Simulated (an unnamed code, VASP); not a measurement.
**One calculation of InSb, two programs**

```
In Sb
1.0
     0.00000    3.27922    3.27922
     3.27922    0.00000    3.27922
     3.27922    3.27922    0.00000
In Sb
1 1
Direct
  0.00000 0.00000 0.00000
  0.75000 0.75000 0.75000
```

Alike in both runs: functional r2SCAN; k mesh 14 × 14 × 14; occupations fermi-dirac, width 0.15 eV; no spin polarisation.

The unnamed code relaxed the structure, and its values are those at the end. VASP's run is a single point on that final structure, the one shown.

|  | VASP | unnamed code |
| --- | --- | --- |
| version | VASP 6.6.1 | unnamed code |
| potentials or method | VASP PAW PBE potentials, release 64 (In_d, Sb) | scalar-relativistic, plane waves, PAW |
| plane-wave cutoff (eV) | 520 | 600 |
| valence electrons in the cell | 18 | 28 |

```tsv
	VASP	unnamed code	unnamed code less VASP
gap on the k mesh at the Fermi level (eV)	none	none	-
pressure (GPa)	0.0	0.0	+0.02
```

VASP's potentials were made for PBE, not for r2SCAN. A gap of «none» marks a metal or a gap that the smearing closes. The functional is the same, so the differences come from potentials, cutoffs and numerics. VASP's potentials hold 18 valence electrons a cell and the unnamed code's 28, so a difference there can come from the potentials and not from the codes.

Neither program's run includes spin-orbit coupling.

Cost of the runs:

- unnamed code: 27 s of wall time on 4 threads of an Arm Neoverse V2, started by `dft run input.yaml --threads 4 --pin off --max-ram 10240MiB --backend cpu --events-out ev --progress --plain --runs-dir out`.

Each run was timed once on a host shared with other jobs, which can slow it. The unnamed code's time covers its whole relaxation, of 3 steps. The unnamed code was a development build.
